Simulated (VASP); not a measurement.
# BeCd3S2 (I4/mmm) in VASP: single point with PBE

Aim: the single point of BeCd3S2 with PBE.

Program: VASP 6.6.1. These are calculated values, not measurements. Logs are shortened: lines on timing, memory, paths and dates and some standing lists are left out, and cuts for length are marked.

### 1 The cell of the first run

It takes space group I4/mmm (No. 139, tetragonal). The conventional cell has a = 5.758 Å, b = 5.758 Å, c = 9.655 Å, α = 90.00°, β = 90.00°, γ = 90.00°. Within 3.8 Å of Be (site symmetry 4/mmm) lie 4 Cd at 2.88 Å and 8 S at 3.76 Å. Cd (site symmetry 4/mmm) has 4 Cd at 2.88 Å and 8 S at 3.76 Å within 3.8 Å. Cd (site symmetry mmm) has 2 S at 2.41 Å and 2 Be at 2.88 Å and 2 Cd at 2.88 Å within 3.2 Å. S (site symmetry -4m2) has 2 Cd at 2.41 Å within 3.2 Å.

The cell was generated, and may not be a known phase.

### 2 Single point, PBE

INCAR

```
PREC = Accurate
ENCUT = 630
EDIFF = 1E-6
ISMEAR = 0
SIGMA = 0.1
LREAL = F
LASPH = T
NELM = 120
ALGO = Normal
ISIF = 2
LWAVE = F
LCHARG = T
GGA = PE
LELF = T
LVHAR = T
NBANDS = 46
GGA_COMPAT = F
```

KPOINTS

```
Automatic mesh
0
Gamma
  10 10 10
```

POSCAR

```
BeCd3S2
1.0
   -2.8788066739      2.8788066739      4.8276432719
    2.8788066739     -2.8788066739      4.8276432719
    2.8788066739      2.8788066739     -4.8276432719
Be Cd S
1 3 2
Direct
    0.0000000000      0.0000000000      0.0000000000
    0.5000000000      0.5000000000      0.0000000000
    0.5000000000      0.0000000000      0.5000000000
    0.0000000000      0.5000000000      0.5000000000
    0.7500000000      0.2500000000      0.5000000000
    0.2500000000      0.7500000000      0.5000000000
```

Potentials or basis: VASP PAW PBE potentials, release 64 (Be, Cd_sv_GW, S).

Command:

```console
$ cat potpaw_PBE.64/Be/POTCAR potpaw_PBE.64/Cd_sv_GW/POTCAR potpaw_PBE.64/S/POTCAR > POTCAR
$ mpirun -np 1 vasp_std > vasp.out
```

OUTCAR:

```text
PREC = Accurate
   ENCUT = 630
   EDIFF = 1E-6
   ISMEAR = 0
   LREAL = F
   LASPH = T
   NELM = 120
   ISIF = 2
   GGA = PE

 ion  position               nearest neighbor table
   1  0.000  0.000  0.000-
   2  0.500  0.500  0.000-
   3  0.500  0.000  0.500-   5 2.41   6 2.41
   4  0.000  0.500  0.500-   5 2.41   6 2.41
   5  0.750  0.250  0.500-   3 2.41   4 2.41
   6  0.250  0.750  0.500-   3 2.41   4 2.41

  LATTYP: Found a body centered tetragonal cell.
 ALAT       =     5.7576133478
 C/A-ratio  =     1.6769598722

  Lattice vectors:

 A1 = (  -2.8788066739,   2.8788066739,   4.8276432719)
 A2 = (   2.8788066739,  -2.8788066739,   4.8276432719)
 A3 = (   2.8788066739,   2.8788066739,  -4.8276432719)

Analysis of symmetry for initial positions (statically):
=====================================================================
 Subroutine PRICEL returns:
 Original cell was already a primitive cell.

 Routine SETGRP: Setting up the symmetry group for a
 body centered tetragonal supercell.

 Subroutine GETGRP returns: Found 16 space group operations
 (whereof 16 operations were pure point group operations)
 out of a pool of 16 trial point group operations.

The static configuration has the point symmetry D_4h.

Analysis of symmetry for dynamics (positions and initial velocities):
=====================================================================
 Subroutine PRICEL returns:
 Original cell was already a primitive cell.

 Routine SETGRP: Setting up the symmetry group for a
 body centered tetragonal supercell.

 Subroutine GETGRP returns: Found 16 space group operations
 (whereof 16 operations were pure point group operations)
 out of a pool of 16 trial point group operations.

The dynamic configuration has the point symmetry D_4h.

 Subroutine INISYM returns: Found 16 space group operations
 (whereof 16 operations are pure point group operations),
 and found     1 'primitive' translations

----------------------------------------------------------------------------------------

                                     Primitive cell

  volume of cell :     160.0369

  direct lattice vectors                    reciprocal lattice vectors
    -2.878806674  2.878806674  4.827643272     0.000000000  0.173683077  0.103570204
     2.878806674 -2.878806674  4.827643272     0.173683077  0.000000000  0.103570204
     2.878806674  2.878806674 -4.827643272     0.173683077  0.173683077  0.000000000

  length of vectors
     6.315155999  6.315155999  6.315155999     0.202219184  0.202219184  0.245624962

  position of ions in fractional coordinates (direct lattice)
     0.000000000  0.000000000  0.000000000
     0.500000000  0.500000000  0.000000000
     0.500000000  0.000000000  0.500000000
     0.000000000  0.500000000  0.500000000
     0.750000000  0.250000000  0.500000000
     0.250000000  0.750000000  0.500000000

  ion indices of the primitive-cell ions
   primitive index   ion index
                 1           1
                 2           2
                 3           3
                 4           4
                 5           5
                 6           6

----------------------------------------------------------------------------------------

 KPOINTS: Automatic mesh

Automatic generation of k-mesh.
 Grid dimensions read from file:
 generate k-points for:   10   10   10

 Generating k-lattice:

  Cartesian coordinates                     Fractional coordinates (reciprocal lattice)
     0.000000000  0.017368308  0.010357020     0.100000000  0.000000000 -0.000000000
     0.017368308  0.000000000  0.010357020     0.000000000  0.100000000 -0.000000000
     0.017368308  0.017368308  0.000000000     0.000000000  0.000000000  0.100000000

  Length of vectors
     0.020221918  0.020221918  0.024562496

  Shift w.r.t. Gamma in fractional coordinates (k-lattice)
     0.000000000  0.000000000  0.000000000

 Subroutine IBZKPT returns following result:
 ===========================================

 Found    102 irreducible k-points:

 Following reciprocal coordinates:
            Coordinates               Weight
  0.000000  0.000000  0.000000      1.000000
  0.100000  0.000000  0.000000      8.000000
  0.200000  0.000000  0.000000      8.000000
  0.300000  0.000000 -0.000000      8.000000
  0.400000 -0.000000  0.000000      8.000000
  0.500000  0.000000  0.000000      4.000000
[... 16 lines left out ...]
  0.300000  0.300000 -0.000000      8.000000
  0.400000  0.300000  0.000000     16.000000
 [... further k-points ...]
   k-points           NKPTS =    102   k-points in BZ     NKDIM =    102   number of bands    NBANDS=     46
   number of dos      NEDOS =    301   number of ions     NIONS =      6
   total plane-waves  NPLWV = 157464
   dimension x,y,z NGX =    54 NGY =   54 NGZ =   54
   dimension x,y,z NGXF=   108 NGYF=  108 NGZF=  108
   ions per type =               1   3   2
   NGX,Y,Z   is equivalent  to a cutoff of  14.22, 14.22, 14.22 a.u.
   NGXF,Y,Z  is equivalent  to a cutoff of  28.43, 28.43, 28.43 a.u.
 SYSTEM =  unknown system
   PREC   = accura    normal or accurate (medium, high low for compatibility)
   ISTART =      0    job   : 0-new  1-cont  2-samecut
   ICHARG =      2    charge: 1-file 2-atom 10-const
   ISPIN  =      1    spin polarized calculation?
   LNONCOLLINEAR =      F non collinear calculations
   LSORBIT =      F    spin-orbit coupling
   LASPH  =      T    aspherical Exc in radial PAW
   ENCUT  =  630.0 eV  46.30 Ry    6.80 a.u.  12.92 12.92 12.92*2*pi/ulx,y,z
   NELM   =    120;   NELMIN=  2; NELMDL= -5     # of ELM steps
   EDIFF  = 0.1E-05   stopping-criterion for ELM
   LREAL  =      F    real-space projection
   EDIFFG = 0.1E-04   stopping-criterion for IOM
   NSW    =      0    number of steps for IOM
   IBRION =     -1    ionic relax: 0-MD 1-quasi-New 2-CG
   NFREE  =      0    steps in history (QN), initial steepest desc. (CG)
   ISIF   =      2    stress and relaxation
   ISYM   =      2    0-nonsym 1-usesym 2-fastsym
   POTIM  = 0.5000    time-step for ionic-motion
   TEBEG  =    0.0;   TEEND  =   0.0 temperature during run
   PSTRESS=    0.0 pullay stress
   NELECT =      74.0000    total number of electrons
   NUPDOWN=      -1.0000    fix difference up-down
   EMIN   =  10.00;   EMAX   =-10.00  energy-range for DOS
   EFERMI =   0.00;   METHOD = LEGACY
   ISMEAR =     0;   SIGMA  =   0.10  broadening in eV -4-tet -1-fermi 0-gaus
   EFERMI_NEDOS =   21; number of points for ismear=-14 and -15
   IALGO  =     38    algorithm
   IMIX   =      4    mixing-type and parameters
     AMIX     =   0.40;   BMIX     =  1.00
     AMIX_MAG =   1.60;   BMIX_MAG =  1.00
  volume/ion in A,a.u.               =      26.67       180.00
  Fermi-wavevector in a.u.,A,eV,Ry     =   1.265937  2.392274 21.804641  1.602596
  Thomas-Fermi vector in A             =   2.399164
   LORBIT       =      0    0 simple, 1 ext, 2 COOP (PROOUT), +10 PAW based schemes
   GGA     = PE    functional components
   LHFCALC =     F    Hartree Fock is set to
   AEXX    =    0.0000 exact exchange contribution
   IVDW    =     0    specifies the selected vdW correction
   LEPSILON=     F    determine dielectric tensor
   LRPA    =     F    only Hartree local field effects (RPA)
 non-spin polarized calculation
 Gauss-broadening in eV      SIGMA  =   0.10
  energy-cutoff  :      630.00
  volume of cell :      160.04
 maximum number of plane-waves:      5804
 NGX is ok and might be reduce to    54

 number of electron      73.9999994 magnetization

 Free energy of the ion-electron system (eV)
  ---------------------------------------------------
  ext. energy  EPLUGINS =         0.00000000
  ---------------------------------------------------
  free energy    TOTEN  =       -10.77890200 eV

  energy without entropy =      -10.76924414  energy(sigma->0) =      -10.77407307

 E-fermi :   2.2318     XC(G=0):  -8.8621

 val. band max:        2.2107101174   @ k =  -0.1000   0.2000   0.1000
 cond. band min:       2.2318655189   @ k =  -0.2000  -0.4000   0.2000
 fundamental gap:      0.0211554015
 Fermi energy:         2.2317549392

 k-point     1 :       0.0000    0.0000    0.0000
  band No.  band energies     occupation
      1    -100.3550      2.00000
      2    -100.3550      2.00000
      3    -100.1730      2.00000
      4     -61.4358      2.00000
      5     -61.4358      2.00000
      6     -61.3971      2.00000
[... 38 lines left out ...]
     45       7.9603      0.00000
     46       8.6730      0.00000

 k-point     2 :       0.1000    0.0000    0.0000
  band No.  band energies     occupation
      1    -100.3550      2.00000
      2    -100.3550      2.00000
      3    -100.1730      2.00000
      4     -61.4358      2.00000
      5     -61.4354      2.00000
      6     -61.3971      2.00000
[... 38 lines left out ...]
     45       7.6811      0.00000
     46       8.8651      0.00000

 k-point     3 :       0.2000    0.0000    0.0000
  band No.  band energies     occupation
      1    -100.3550      2.00000
      2    -100.3550      2.00000
      3    -100.1730      2.00000
      4     -61.4358      2.00000
      5     -61.4344      2.00000
      6     -61.3971      2.00000
[... 38 lines left out ...]
     45       7.4174      0.00000
     46       9.3599      0.00000

 k-point     4 :       0.3000    0.0000   -0.0000
  band No.  band energies     occupation
      1    -100.3550      2.00000
      2    -100.3550      2.00000
      3    -100.1730      2.00000
      4     -61.4358      2.00000
      5     -61.4333      2.00000
      6     -61.3971      2.00000
[... 920 lines left out ...]
     45       7.8797      0.00000
     46       9.8894      0.00000

 k-point    23 :       0.3000    0.3000   -0.0000
  band No.  band energies     occupation
      1    -100.3550      2.00000
      2    -100.3550      2.00000
      3    -100.1730      2.00000
      4     -61.4334      2.00000
      5     -61.4331      2.00000
      6     -61.3972      2.00000
[... 38 lines left out ...]
     45       8.5794      0.00000
     46       9.8642      0.00000

 k-point    24 :       0.4000    0.3000    0.0000
  band No.  band energies     occupation
      1    -100.3550      2.00000
      2    -100.3550      2.00000
      3    -100.1730      2.00000
      4     -61.4333      2.00000
      5     -61.4323      2.00000
      6     -61.3972      2.00000
[... 38 lines left out ...]
     45       9.1053      0.00000
     46       9.3562      0.00000

 [... further k-points ...]

------------------------ aborting loop because EDIFF is reached ----------------------------------------

  FORCE on cell =-STRESS in cart. coord.  units (eV):
  Direction    XX          YY          ZZ          XY          YZ          ZX
  --------------------------------------------------------------------------------------
  -------------------------------------------------------------------------------------
  Total       -0.1023264     -0.1023264     -0.1824998      0.0000000      0.0000000      0.0000000
  in kB       -1.0244202     -1.0244202     -1.8270603      0.0000000      0.0000000      0.0000000
  external PRESSURE =      -1.2919669 kB  Pullay stress =       0.0000000 kB

 VOLUME and BASIS-vectors are now :
 -----------------------------------------------------------------------------
  energy-cutoff  :      630.00
  volume of cell :      160.04
      direct lattice vectors                 reciprocal lattice vectors
    -2.878806674  2.878806674  4.827643272     0.000000000  0.173683077  0.103570204
     2.878806674 -2.878806674  4.827643272     0.173683077  0.000000000  0.103570204
     2.878806674  2.878806674 -4.827643272     0.173683077  0.173683077  0.000000000

 POSITION                                       TOTAL-FORCE (eV/Angst)
 -----------------------------------------------------------------------------------
      0.00000      0.00000      0.00000        -0.000000     -0.000000      0.000000
      0.00000      0.00000      4.82764        -0.000000     -0.000000      0.000000
      0.00000      2.87881      0.00000        -0.000000     -0.000000      0.000000
      2.87881      0.00000      0.00000        -0.000000     -0.000000      0.000000
      0.00000      2.87881      2.41382         0.000000     -0.000000     -0.000000
      2.87881      0.00000      2.41382        -0.000000      0.000000     -0.000000
 -----------------------------------------------------------------------------------
    total drift:                                0.000000      0.000000     -0.000000

  FREE ENERGIE OF THE ION-ELECTRON SYSTEM (eV)
  ---------------------------------------------------
  free  energy   TOTEN  =       -10.7789019977 eV

  energy  without entropy=      -10.7692441362  energy(sigma->0) =      -10.77407307
```

It took 40 min on 1 thread of Intel Xeon Platinum 8259CL at 2.50GHz (Skylake/Cascade Lake), shared host; peak memory 1 GiB.

Results:

| Item | Value |
| --- | --- |
| Free energy | -10.7789 eV |
| Pressure | -0.1 GPa |
| Band gap on the k mesh | zero (bands 37 and 38 overlap by 1.43 eV) |

Stress tensor (GPa, compression positive):
```
-0.10  0.00  0.00
 0.00 -0.10  0.00
 0.00  0.00 -0.18
```

Levels at points of the mesh, in eV from the Fermi level:
| k point | band 35 | band 36 | band 37 | band 38 | band 39 | band 40 |
| --- | --- | --- | --- | --- | --- | --- |
| (0.00, 0.00, 0.00) | -0.92 | -0.92 | -0.57 | -0.57 | -0.06 | 2.61 |
| (0.50, 0.00, 0.00) | -1.38 | -0.23 | -0.17 | 1.24 | 1.77 | 1.87 |
| (0.50, 0.50, 0.00) | -1.68 | -0.55 | -0.06 | 0.02 | 2.64 | 3.30 |
| (0.50, 0.50, 0.50) | -0.20 | -0.20 | 0.87 | 0.91 | 1.26 | 1.26 |

The gap in the log of VASP goes by the Fermi energy; the results here count the filled bands.